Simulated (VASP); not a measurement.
# Hf3SnS4 (F-43m) in VASP: single point with PBE

Aim: the single point of Hf3SnS4 with PBE.

All numbers are computed with VASP 6.6.1; they aren't measurements. Logs are shortened: lines on timing, memory, paths and dates and some standing lists are left out, and cuts for length are marked.

**1. The cell of the first run**

It takes space group F-43m (No. 216, cubic). Conventional cell: a = 11.143 Å, b = 11.143 Å, c = 11.143 Å, α = 90.00°, β = 90.00°, γ = 90.00°. Within 3.1 Å of Hf (site symmetry -43m) lie 4 S at 2.34 Å. Within 3.3 Å of Sn (site symmetry -43m) lie 4 S at 2.49 Å. S (site symmetry 3m) has 1 Hf at 2.34 Å and 1 Sn at 2.49 Å within 3.1 Å.

The cell was generated, and may not be a known phase.

**2. Single point, PBE**

File INCAR:

```
SYSTEM = Hf3SnS4
PREC = Accurate
ENCUT = 500
EDIFF = 1E-6
ISMEAR = 0
SIGMA = 0.15
LREAL = .False.
LASPH = .True.
NELM = 120
ALGO = Normal
ISIF = 2
LWAVE = .False.
LCHARG = .False.
GGA = PE
NBANDS = 44
GGA_COMPAT = .False.
```

File KPOINTS:

```
Automatic mesh
0
Gamma
  3 3 3
  0 0 0
```

File POSCAR:

```
Hf3SnS4
1.0
    0.0000000000      5.5717082681      5.5717082681
    5.5717082681      0.0000000000      5.5717082681
    5.5717082681      5.5717082681      0.0000000000
Hf Sn S
3 1 4
Direct
    0.2500000000      0.2500000000      0.2500000000
    0.0000000000      0.0000000000      0.0000000000
    0.5000000000      0.5000000000      0.5000000000
    0.7500000000      0.7500000000      0.7500000000
    0.8788629386      0.8788629386      0.8788629386
    0.8788629386      0.8788629386      0.3634111841
    0.8788629386      0.3634111841      0.8788629386
    0.3634111841      0.8788629386      0.8788629386
```

Potentials or basis: VASP PAW PBE potentials, release 64 (Hf_pv, Sn_d, S).

Command:

```sh
> cat potpaw_PBE.64/Hf_pv/POTCAR potpaw_PBE.64/Sn_d/POTCAR potpaw_PBE.64/S/POTCAR > POTCAR
> mpirun -np 1 vasp_std > vasp.out
```

OUTCAR:

```text
SYSTEM = Hf3SnS4
   PREC = Accurate
   ENCUT = 500
   EDIFF = 1E-6
   ISMEAR = 0
   LREAL = .False.
   LASPH = .True.
   NELM = 120
   ISIF = 2
   GGA = PE

 ion  position               nearest neighbor table
   1  0.250  0.250  0.250-
   2  0.000  0.000  0.000-   6 2.34   7 2.34   8 2.34   5 2.34
   3  0.500  0.500  0.500-
   4  0.750  0.750  0.750-   5 2.49   6 2.49   7 2.49   8 2.49
   5  0.879  0.879  0.879-   2 2.34   4 2.49
   6  0.879  0.879  0.363-   2 2.34   4 2.49
   7  0.879  0.363  0.879-   2 2.34   4 2.49
   8  0.363  0.879  0.879-   2 2.34   4 2.49

  LATTYP: Found a face centered cubic cell.
 ALAT       =    11.1434165362

  Lattice vectors:

 A1 = (   0.0000000000,   5.5717082681,   5.5717082681)
 A2 = (   5.5717082681,   0.0000000000,   5.5717082681)
 A3 = (   5.5717082681,   5.5717082681,   0.0000000000)

Analysis of symmetry for initial positions (statically):
=====================================================================
 Subroutine PRICEL returns:
 Original cell was already a primitive cell.

 Routine SETGRP: Setting up the symmetry group for a
 face centered cubic supercell.

 Subroutine GETGRP returns: Found 24 space group operations
 (whereof 24 operations were pure point group operations)
 out of a pool of 48 trial point group operations.

The static configuration has the point symmetry T_d .

Analysis of symmetry for dynamics (positions and initial velocities):
=====================================================================
 Subroutine PRICEL returns:
 Original cell was already a primitive cell.

 Routine SETGRP: Setting up the symmetry group for a
 face centered cubic supercell.

 Subroutine GETGRP returns: Found 24 space group operations
 (whereof 24 operations were pure point group operations)
 out of a pool of 48 trial point group operations.

The dynamic configuration has the point symmetry T_d .

 Subroutine INISYM returns: Found 24 space group operations
 (whereof 24 operations are pure point group operations),
 and found     1 'primitive' translations

----------------------------------------------------------------------------------------

                                     Primitive cell

  volume of cell :     345.9355

  direct lattice vectors                    reciprocal lattice vectors
     0.000000000  5.571708268  5.571708268    -0.089739085  0.089739085  0.089739085
     5.571708268  0.000000000  5.571708268     0.089739085 -0.089739085  0.089739085
     5.571708268  5.571708268  0.000000000     0.089739085  0.089739085 -0.089739085

  length of vectors
     7.879585398  7.879585398  7.879585398     0.155432654  0.155432654  0.155432654

  position of ions in fractional coordinates (direct lattice)
     0.250000000  0.250000000  0.250000000
     0.000000000  0.000000000  0.000000000
     0.500000000  0.500000000  0.500000000
     0.750000000  0.750000000  0.750000000
     0.878862939  0.878862939  0.878862939
     0.878862939  0.878862939  0.363411184
     0.878862939  0.363411184  0.878862939
     0.363411184  0.878862939  0.878862939

  ion indices of the primitive-cell ions
   primitive index   ion index
                 1           1
                 2           2
                 3           3
                 4           4
                 5           5
                 6           6
                 7           7
                 8           8

----------------------------------------------------------------------------------------

 KPOINTS: Automatic mesh

Automatic generation of k-mesh.
 Grid dimensions read from file:
 generate k-points for:    3    3    3

 Generating k-lattice:

  Cartesian coordinates                     Fractional coordinates (reciprocal lattice)
    -0.029913028  0.029913028  0.029913028     0.333333333  0.000000000  0.000000000
     0.029913028 -0.029913028  0.029913028     0.000000000  0.333333333  0.000000000
     0.029913028  0.029913028 -0.029913028     0.000000000  0.000000000  0.333333333

  Length of vectors
     0.051810885  0.051810885  0.051810885

  Shift w.r.t. Gamma in fractional coordinates (k-lattice)
     0.000000000  0.000000000  0.000000000

 Subroutine IBZKPT returns following result:
 ===========================================

 Found      4 irreducible k-points:

 Following reciprocal coordinates:
            Coordinates               Weight
  0.000000  0.000000  0.000000      1.000000
  0.333333  0.000000  0.000000      8.000000
  0.333333  0.333333  0.000000      6.000000
 -0.333333  0.333333  0.000000     12.000000
   k-points           NKPTS =      4   k-points in BZ     NKDIM =      4   number of bands    NBANDS=     44
   number of dos      NEDOS =    301   number of ions     NIONS =      8
   total plane-waves  NPLWV = 216000
   dimension x,y,z NGX =    60 NGY =   60 NGZ =   60
   dimension x,y,z NGXF=   120 NGYF=  120 NGZF=  120
   ions per type =               3   1   4
   NGX,Y,Z   is equivalent  to a cutoff of  12.66, 12.66, 12.66 a.u.
   NGXF,Y,Z  is equivalent  to a cutoff of  25.32, 25.32, 25.32 a.u.
 SYSTEM =  Hf3SnS4
   PREC   = accura    normal or accurate (medium, high low for compatibility)
   ISTART =      0    job   : 0-new  1-cont  2-samecut
   ICHARG =      2    charge: 1-file 2-atom 10-const
   ISPIN  =      1    spin polarized calculation?
   LNONCOLLINEAR =      F non collinear calculations
   LSORBIT =      F    spin-orbit coupling
   LASPH  =      T    aspherical Exc in radial PAW
   ENCUT  =  500.0 eV  36.75 Ry    6.06 a.u.  14.37 14.37 14.37*2*pi/ulx,y,z
   NELM   =    120;   NELMIN=  2; NELMDL= -5     # of ELM steps
   EDIFF  = 0.1E-05   stopping-criterion for ELM
   LREAL  =      F    real-space projection
   EDIFFG = 0.1E-04   stopping-criterion for IOM
   NSW    =      0    number of steps for IOM
   IBRION =     -1    ionic relax: 0-MD 1-quasi-New 2-CG
   NFREE  =      0    steps in history (QN), initial steepest desc. (CG)
   ISIF   =      2    stress and relaxation
   ISYM   =      2    0-nonsym 1-usesym 2-fastsym
   POTIM  = 0.5000    time-step for ionic-motion
   TEBEG  =    0.0;   TEEND  =   0.0 temperature during run
   PSTRESS=    0.0 pullay stress
   NELECT =      68.0000    total number of electrons
   NUPDOWN=      -1.0000    fix difference up-down
   EMIN   =  10.00;   EMAX   =-10.00  energy-range for DOS
   EFERMI =   0.00;   METHOD = LEGACY
   ISMEAR =     0;   SIGMA  =   0.15  broadening in eV -4-tet -1-fermi 0-gaus
   EFERMI_NEDOS =   21; number of points for ismear=-14 and -15
   IALGO  =     38    algorithm
   IMIX   =      4    mixing-type and parameters
     AMIX     =   0.40;   BMIX     =  1.00
     AMIX_MAG =   1.60;   BMIX_MAG =  1.00
  volume/ion in A,a.u.               =      43.24       291.81
  Fermi-wavevector in a.u.,A,eV,Ry     =   0.951874  1.798781 12.327749  0.906064
  Thomas-Fermi vector in A             =   2.080385
   LORBIT       =      0    0 simple, 1 ext, 2 COOP (PROOUT), +10 PAW based schemes
   GGA     = PE    functional components
   LHFCALC =     F    Hartree Fock is set to
   AEXX    =    0.0000 exact exchange contribution
   IVDW    =     0    specifies the selected vdW correction
   LEPSILON=     F    determine dielectric tensor
   LRPA    =     F    only Hartree local field effects (RPA)
 non-spin polarized calculation
 Gauss-broadening in eV      SIGMA  =   0.15
  energy-cutoff  :      500.00
  volume of cell :      345.94
 maximum number of plane-waves:      8808
 NGX is ok and might be reduce to    60

 number of electron      68.0000007 magnetization

 Free energy of the ion-electron system (eV)
  ---------------------------------------------------
  ext. energy  EPLUGINS =         0.00000000
  ---------------------------------------------------
  free energy    TOTEN  =       -41.97240840 eV

  energy without entropy =      -41.75561465  energy(sigma->0) =      -41.86401153

 E-fermi :   1.0241     XC(G=0):  -7.2817

 val. band max:        1.0061861012   @ k =   0.3333   0.0000   0.0000
 cond. band min:       1.1178098047   @ k =  -0.3333   0.3333   0.0000
 fundamental gap:      0.1116237036
 Fermi energy:         1.0241053502

 k-point     1 :       0.0000    0.0000    0.0000
  band No.  band energies     occupation
      1     -32.3403      2.00000
      2     -32.3403      2.00000
      3     -32.3403      2.00000
      4     -32.3215      2.00000
      5     -32.3215      2.00000
      6     -32.3215      2.00000
[... 36 lines left out ...]
     43       1.5612      0.00000
     44       2.9524      0.00000

 k-point     2 :       0.3333    0.0000    0.0000
  band No.  band energies     occupation
      1     -32.3403      2.00000
      2     -32.3403      2.00000
      3     -32.3403      2.00000
      4     -32.3215      2.00000
      5     -32.3215      2.00000
      6     -32.3215      2.00000
[... 36 lines left out ...]
     43       1.5313      0.00000
     44       2.9775      0.00000

 k-point     3 :       0.3333    0.3333    0.0000
  band No.  band energies     occupation
      1     -32.3403      2.00000
      2     -32.3403      2.00000
      3     -32.3403      2.00000
      4     -32.3215      2.00000
      5     -32.3215      2.00000
      6     -32.3215      2.00000
[... 36 lines left out ...]
     43       1.5695      0.00000
     44       2.8336      0.00000

 k-point     4 :      -0.3333    0.3333    0.0000
  band No.  band energies     occupation
      1     -32.3403      2.00000
      2     -32.3403      2.00000
      3     -32.3403      2.00000
      4     -32.3215      2.00000
      5     -32.3215      2.00000
      6     -32.3215      2.00000
[... 36 lines left out ...]
     43       1.5512      0.00000
     44       2.6023      0.00000

------------------------ aborting loop because EDIFF is reached ----------------------------------------

  FORCE on cell =-STRESS in cart. coord.  units (eV):
  Direction    XX          YY          ZZ          XY          YZ          ZX
  --------------------------------------------------------------------------------------
  -------------------------------------------------------------------------------------
  Total       -1.0689178     -1.0689178     -1.0689178     -0.0000000      0.0000000      0.0000000
  in kB       -4.9506222     -4.9506222     -4.9506222     -0.0000000      0.0000000      0.0000000
  external PRESSURE =      -4.9506222 kB  Pullay stress =       0.0000000 kB

 VOLUME and BASIS-vectors are now :
 -----------------------------------------------------------------------------
  energy-cutoff  :      500.00
  volume of cell :      345.94
      direct lattice vectors                 reciprocal lattice vectors
     0.000000000  5.571708268  5.571708268    -0.089739085  0.089739085  0.089739085
     5.571708268  0.000000000  5.571708268     0.089739085 -0.089739085  0.089739085
     5.571708268  5.571708268  0.000000000     0.089739085  0.089739085 -0.089739085

 POSITION                                       TOTAL-FORCE (eV/Angst)
 -----------------------------------------------------------------------------------
      2.78585      2.78585      2.78585        -0.000000     -0.000000     -0.000000
      0.00000      0.00000      0.00000        -0.000000     -0.000000     -0.000000
      5.57171      5.57171      5.57171        -0.000000     -0.000000     -0.000000
      8.35756      8.35756      8.35756        -0.000000     -0.000000     -0.000000
      9.79354      9.79354      9.79354        -0.065783     -0.065783     -0.065783
      6.92159      6.92159      9.79354         0.065783      0.065783     -0.065783
      6.92159      9.79354      6.92159         0.065783     -0.065783      0.065783
      9.79354      6.92159      6.92159        -0.065783      0.065783      0.065783
 -----------------------------------------------------------------------------------
    total drift:                                0.000000      0.000000      0.000000

  FREE ENERGIE OF THE ION-ELECTRON SYSTEM (eV)
  ---------------------------------------------------
  free  energy   TOTEN  =       -41.9724084028 eV

  energy  without entropy=      -41.7556146519  energy(sigma->0) =      -41.86401153
```

Wall time 2.3 min (1 thread of Intel Xeon (Emerald Rapids), shared host); peak memory 0.52 GiB.

Results:

```yaml
Free_energy: -41.9724 eV
Pressure: -0.5 GPa
Largest_force: 0.114 eV/Å
Band_gap_on_the_k_mesh: zero (bands 34 and 35 overlap by 0.06 eV)
```

Forces on the atoms (eV/Å):
```
Hf   0.000  0.000  0.000
Hf   0.000  0.000  0.000
Hf   0.000  0.000  0.000
Sn   0.000  0.000  0.000
S   -0.066 -0.066 -0.066
S    0.066  0.066 -0.066
S    0.066 -0.066  0.066
S   -0.066  0.066  0.066
```

Caveat: spin-orbit coupling is left out, which moves the levels of the heavy elements.

The gap in the log of VASP goes by the Fermi energy; the results here count the filled bands.